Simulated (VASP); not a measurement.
# CuSi16C16 (a cell with a defect) in VASP: single point with PBE

Aim: the single point of CuSi16C16 (a cell with a defect) with PBE.

Everything below comes from runs of VASP 6.6.1. Logs are shortened: lines on timing, memory, paths and dates and some standing lists are left out, and cuts for length are marked.

**1. The cell of the first run**

The cell holds a defect, 33 atoms: a = 6.188 Å, b = 6.188 Å, c = 10.129 Å, α = 90.00°, β = 90.00°, γ = 120.00°.

**2. Single point, PBE**

INCAR

```
ALGO = Normal
EDIFF = 1E-6
ENCUT = 520
GGA = PE
GGA_COMPAT = F
ISIF = 2
ISMEAR = -1
LASPH = T
LCHARG = F
LREAL = Auto
LWAVE = F
NBANDS = 92
NELECT = 138.0
NELM = 120
PREC = Accurate
SIGMA = 0.01
```

KPOINTS

```
k-points
0
Gamma
  1 1 1
```

POSCAR

```
CuSi16C16
1.0
    6.1879230300      0.0000000600      0.0000000000
   -3.0939615600      5.3588985100      0.0000000000
    0.0000000000      0.0000000000     10.1287833600
Si C Cu
16 16 1
Direct
    0.3548404923      0.1809274755      0.9493463981
    0.1703862424      0.3417834815      0.4366204551
   -0.0079868043     -0.0213026986      0.6533788674
    0.0036391525      0.0074709382      0.2013693972
    0.3296738701      0.6654942193      0.9389020045
    0.1702026786      0.8326558119      0.4300218343
    0.0012495813      0.4981801754      0.6795847789
    0.0018725374      0.5084604597      0.1960285781
    0.8168055779      0.1778296322      0.9898153257
    0.6657191906      0.3362653644      0.4403326482
    0.4951800288     -0.0036128749      0.6842343995
    0.4947543980     -0.0005894924      0.1977724203
    0.8365095650      0.6754475650      0.9414754627
    0.6609115731      0.8335300532      0.4367221455
    0.5011725455      0.5029154713      0.6902465727
    0.5031988980      0.5060864588      0.1906932878
    0.3352366711      0.1694635527      0.7493007531
    0.1723942151      0.3446342539      0.2500229208
    0.0035553268     -0.0022795730      0.4769160153
    0.0036022691      0.0133338968      0.0193811036
    0.3293347771      0.6655393778      0.7535591126
    0.1673175156      0.8358422877      0.2477965922
    0.0034897149      0.5085315564      0.4937341260
   -0.0026389816      0.5118163733      0.0087075611
    0.8340271108      0.1572416325      0.6989177030
    0.6655688729      0.3353241262      0.2507273490
    0.4929256483     -0.0000724085      0.4961641316
    0.4875620465     -0.0053884262      0.0086433876
    0.8392978933      0.6677528867      0.7449984595
    0.6649957890      0.8357840612      0.2507549929
    0.4998388232      0.5042218965      0.5033022051
    0.5087337435      0.5102388046     -0.0000403800
    0.0211892177      0.1236073043      0.8428905720
```

Potentials or basis: VASP PAW PBE potentials, release 64 (Si, C, Cu).

On the command line:

```sh
$ cat potpaw_PBE.64/Si/POTCAR potpaw_PBE.64/C/POTCAR potpaw_PBE.64/Cu/POTCAR > POTCAR
$ mpirun -np 1 vasp_gam > vasp.out
```

OUTCAR:

```text
EDIFF = 1E-6
   ENCUT = 520
   GGA = PE
   ISIF = 2
   ISMEAR = -1
   LASPH = T
   LREAL = Auto
   NELECT = 138.0
   NELM = 120
   PREC = Accurate

 ion  position               nearest neighbor table
   1  0.355  0.181  0.949-  28 1.82  32 1.84  20 2.01  17 2.03  33 2.20   9 2.90  16 3.00  13 3.02
                            12 3.05   5 3.08   5 3.12  15 3.14
   2  0.170  0.342  0.437-  23 1.88  19 1.89  18 1.89  31 1.89   3 2.93   4 2.98   7 3.02   8 3.03
                             6 3.04  14 3.04  16 3.06  10 3.08  10 3.11  15 3.12
   3  0.992  0.979  0.653-  19 1.79  25 1.86  29 1.91  17 2.08  33 2.09  14 2.82   6 2.85   2 2.93
                             7 3.01  15 3.01  11 3.08  11 3.15
   4  0.004  0.007  0.201-  20 1.84  22 1.86  18 1.87  30 1.88   9 2.87   6 2.95   2 2.98  14 3.01
                            12 3.06   8 3.08  16 3.09  16 3.10   8 3.11  12 3.12
   5  0.330  0.665  0.939-  21 1.88  32 1.90  28 1.90  24 1.92   1 3.08  13 3.08  15 3.09  13 3.11
                            16 3.11   1 3.12  11 3.13   9 3.14   9 3.14   8 3.14
   6  0.170  0.833  0.430-  19 1.84  22 1.85  23 1.85  27 1.86   3 2.85  12 2.93   8 2.94   4 2.95
                            14 3.03   2 3.04  10 3.09  10 3.10   7 3.10  11 3.11
   7  0.001  0.498  0.680-  25 1.84  23 1.88  29 1.90  21 1.91  33 2.90   3 3.01   2 3.02  10 3.02
                            11 3.07  15 3.08   6 3.10  15 3.11  11 3.12
   8  0.002  0.508  0.196-  22 1.83  18 1.87  26 1.89  24 1.90   9 2.74   6 2.94   2 3.03  12 3.04
                            10 3.06  16 3.08   4 3.08   4 3.11  16 3.11  13 3.13   5 3.14  12 3.14
   9  0.817  0.178  0.990-  28 1.78  24 1.80  20 1.91  33 2.09  12 2.73   8 2.74   4 2.87   1 2.90
                            13 3.06   5 3.14   5 3.14
  10  0.666  0.336  0.440-  27 1.89  23 1.89  31 1.90  26 1.92   7 3.02  12 3.05   8 3.06  11 3.07
                             2 3.08  15 3.09  14 3.09  16 3.09   6 3.09  14 3.10   6 3.10   2 3.11
  11  0.495  0.996  0.684-  25 1.82  17 1.90  27 1.91  21 1.91  14 3.06  10 3.07   7 3.07  15 3.07
                             3 3.08   6 3.11  15 3.12   7 3.12   5 3.13   3 3.15
  12  0.495  0.999  0.198-  22 1.83  30 1.87  26 1.88  28 1.92   9 2.73   6 2.93  14 3.00   8 3.04
                            10 3.05   1 3.05   4 3.06  16 3.08  16 3.11   4 3.12   8 3.14
  13  0.837  0.675  0.941-  32 1.85  24 1.87  20 1.98  29 1.99  33 2.61   1 3.02   9 3.06   5 3.08
                            16 3.09   5 3.11  15 3.12   8 3.13
  14  0.661  0.834  0.437-  19 1.88  30 1.88  31 1.89  27 1.89   3 2.82  12 3.00   4 3.01   6 3.03
                             2 3.04  16 3.05  11 3.06  10 3.09  10 3.10  15 3.12
  15  0.501  0.503  0.690-  17 1.88  31 1.89  29 1.90  21 1.90   3 3.01  11 3.07   7 3.08   5 3.09
                            10 3.09   7 3.11  13 3.12  11 3.12  14 3.12   2 3.12   1 3.14
  16  0.503  0.506  0.191-  30 1.87  18 1.87  26 1.89  32 1.93   1 3.00  14 3.05   2 3.06   8 3.08
                            12 3.08   4 3.09  13 3.09  10 3.09   4 3.10   8 3.11  12 3.11   5 3.11
  17  0.335  0.169  0.749-  15 1.88  11 1.90   1 2.03  33 2.05   3 2.08
  18  0.172  0.345  0.250-  16 1.87   4 1.87   8 1.87   2 1.89
  19  0.004  0.998  0.477-   3 1.79   6 1.84  14 1.88   2 1.89
  20  0.004  0.013  0.019-   4 1.84  33 1.90   9 1.91  13 1.98   1 2.01
  21  0.329  0.666  0.754-   5 1.88  15 1.90  11 1.91   7 1.91
[... 207 lines left out ...]
     AMIX_MAG =   1.60;   BMIX_MAG =  1.00
  volume/ion in A,a.u.               =      10.18        68.68
  Fermi-wavevector in a.u.,A,eV,Ry     =   1.217051  2.299892 20.153114  1.481212
  Thomas-Fermi vector in A             =   2.352384
   LORBIT       =      0    0 simple, 1 ext, 2 COOP (PROOUT), +10 PAW based schemes
   GGA     = PE    functional components
   LHFCALC =     F    Hartree Fock is set to
   AEXX    =    0.0000 exact exchange contribution
   IVDW    =     0    specifies the selected vdW correction
   LEPSILON=     F    determine dielectric tensor
   LRPA    =     F    only Hartree local field effects (RPA)
 non-spin polarized calculation
  energy-cutoff  :      520.00
  volume of cell :      335.88
 maximum number of plane-waves:      4519
 NGX is ok and might be reduce to    48

 number of electron     137.9999990 magnetization

 Free energy of the ion-electron system (eV)
  ---------------------------------------------------
  ext. energy  EPLUGINS =         0.00000000
  ---------------------------------------------------
  free energy    TOTEN  =      -228.49647140 eV

  energy without entropy =     -228.49647140  energy(sigma->0) =     -228.49647140

 E-fermi :   9.2376     XC(G=0): -11.3910

 val. band max:        8.9926289798   @ k =   0.0000   0.0000   0.0000
 cond. band min:       9.9280194401   @ k =   0.0000   0.0000   0.0000
 fundamental gap:      0.9353904603
 Fermi energy:         9.2375709548

 k-point     1 :       0.0000    0.0000    0.0000
  band No.  band energies     occupation
      1      -7.0816      2.00000
      2      -6.0329      2.00000
      3      -5.6724      2.00000
      4      -3.8906      2.00000
      5      -3.6980      2.00000
      6      -3.5748      2.00000
[... 73 lines left out ...]
     80      12.7478      0.00000
     81      12.7948      0.00000
 [bands above 81 left out]

------------------------ aborting loop because EDIFF is reached ----------------------------------------

  FORCE on cell =-STRESS in cart. coord.  units (eV):
  Direction    XX          YY          ZZ          XY          YZ          ZX
  --------------------------------------------------------------------------------------
  -------------------------------------------------------------------------------------
  Total       17.4589989     14.5455576     10.1853364     -0.1086328      1.8850558     -1.4497797
  in kB       83.2822022     69.3846235     48.5856750     -0.5181957      8.9920162     -6.9156799
  external PRESSURE =      67.0841669 kB  Pullay stress =       0.0000000 kB

 VOLUME and BASIS-vectors are now :
 -----------------------------------------------------------------------------
  energy-cutoff  :      520.00
  volume of cell :      335.88
      direct lattice vectors                 reciprocal lattice vectors
     6.187923030  0.000000060  0.000000000     0.161605112  0.093302757  0.000000000
    -3.093961560  5.358898510  0.000000000    -0.000000002  0.186605511  0.000000000
     0.000000000  0.000000000 10.128783360     0.000000000  0.000000000  0.098728541

 POSITION                                       TOTAL-FORCE (eV/Angst)
 -----------------------------------------------------------------------------------
      1.63594      0.96957      9.61572        -0.009890     -0.003775      0.008392
     -0.00313      1.83158      4.42243        -0.007276     -0.003990      0.004881
      3.11045      5.24474      6.61793        -0.014347      0.003655      0.047421
     -0.00060      0.04004      2.03963         0.004950     -0.003660     -0.011531
     -0.01902      3.56632      9.50993         0.000614      0.002379      0.001188
     -1.52300      4.46212      4.35560        -0.001559      0.002491      0.005287
[... 25 lines left out ...]
      1.56935      2.73432     10.12837        -0.008827     -0.000650     -0.000618
     -0.25132      0.66240      8.53746         0.006778      0.025917     -0.043112
 -----------------------------------------------------------------------------------
    total drift:                                0.021865     -0.032838     -0.021192

  FREE ENERGIE OF THE ION-ELECTRON SYSTEM (eV)
  ---------------------------------------------------
  free  energy   TOTEN  =      -228.4964713965 eV

  energy  without entropy=     -228.4964713964  energy(sigma->0) =     -228.49647140
```

Wall time 1.7 min (1 thread of Intel Xeon 8481C, shared host); peak memory 0.4 GiB.

Results:

```yaml
Free_energy: -228.4965 eV
Largest_force: 0.051 eV/Å
```

Forces on the atoms (eV/Å):
```
Si  -0.010 -0.004  0.008
Si  -0.007 -0.004  0.005
Si  -0.014  0.004  0.047
Si   0.005 -0.004 -0.012
Si   0.001  0.002  0.001
Si  -0.002  0.002  0.005
Si   0.011 -0.008  0.013
Si  -0.008  0.000  0.000
Si   0.016 -0.006 -0.038
Si   0.007 -0.004  0.001
Si  -0.001  0.008  0.012
Si  -0.001  0.004  0.001
Si  -0.001  0.004  0.003
Si   0.000  0.007  0.004
Si  -0.007 -0.006  0.014
Si   0.005 -0.004 -0.001
C    0.025 -0.008 -0.008
C   -0.004 -0.005 -0.010
C   -0.001  0.010 -0.007
C   -0.002 -0.005  0.021
C    0.007 -0.007 -0.010
C   -0.004 -0.004  0.002
C    0.005  0.003 -0.003
C   -0.002 -0.004  0.003
C   -0.039  0.005  0.019
C    0.001 -0.006 -0.005
C    0.004 -0.011 -0.010
C    0.007  0.000 -0.004
C   -0.002  0.007  0.006
C    0.013  0.010 -0.005
C    0.001 -0.004 -0.009
C   -0.009 -0.001 -0.001
Cu   0.007  0.026 -0.043
```

Caveat: the k points lie up to 1.17 Å⁻¹ apart, too coarse for converged energies, forces and pressures; the cell carries a net charge on a neutralising background, which shifts energy and pressure; the cell is charged against a uniform background, so pressure and absolute levels hang on convention.
